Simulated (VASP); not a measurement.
Here is a VASP 6.6.1 calculation.

Contents of INCAR:

```
SYSTEM = SnO3
PREC = Accurate
ENCUT = 520
EDIFF = 1E-6
ISMEAR = 0
SIGMA = 0.1
LREAL = .False.
LASPH = .True.
NELM = 100
ALGO = Normal
ISIF = 2
LWAVE = .False.
LCHARG = .False.
GGA = PE
NBANDS = 42
```

The input KPOINTS:

```
Automatic mesh
0
Gamma
  4 4 4
  0 0 0
```

File POSCAR:

```
SnO3
1.0
    4.2250431994      0.0000000000      0.0000000000
    0.0000000000      4.2250431994      0.0000000000
    0.0000000000      0.0000000000      4.2250431994
Sn O
2 6
Direct
    0.5000000000      0.5000000000      0.5000000000
    0.0000000000      0.0000000000      0.0000000000
    0.5000000000      0.2500000000      0.0000000000
    0.5000000000      0.7500000000      0.0000000000
    0.2500000000      0.0000000000      0.5000000000
    0.7500000000      0.0000000000      0.5000000000
    0.0000000000      0.5000000000      0.2500000000
    0.0000000000      0.5000000000      0.7500000000
```

Potentials or basis: VASP PAW PBE potentials, release 64 (Sn_d, O).

Run with:

```sh
$ cat potpaw_PBE.64/Sn_d/POTCAR potpaw_PBE.64/O/POTCAR > POTCAR
$ mpirun -np 1 vasp_std > vasp.out
```

Task: Estimate the band gap on the k mesh.

Result: Zero (bands 32 and 33 overlap by 1.44 eV).

Task: What does it give for the pressure?

Result: 0.1 GPa.

Caveat: the k points lie up to 0.37 Å⁻¹ apart, too coarse for converged energies and pressures of a metal; spin-orbit coupling is left out, which moves the levels of the heavy elements.

Run time: the PBE single point behind this (8 atoms in its input) took 24 s of wall time on one MPI rank of AMD EPYC 7R13 (Zen 3). The host was shared with other jobs, which can slow a run.
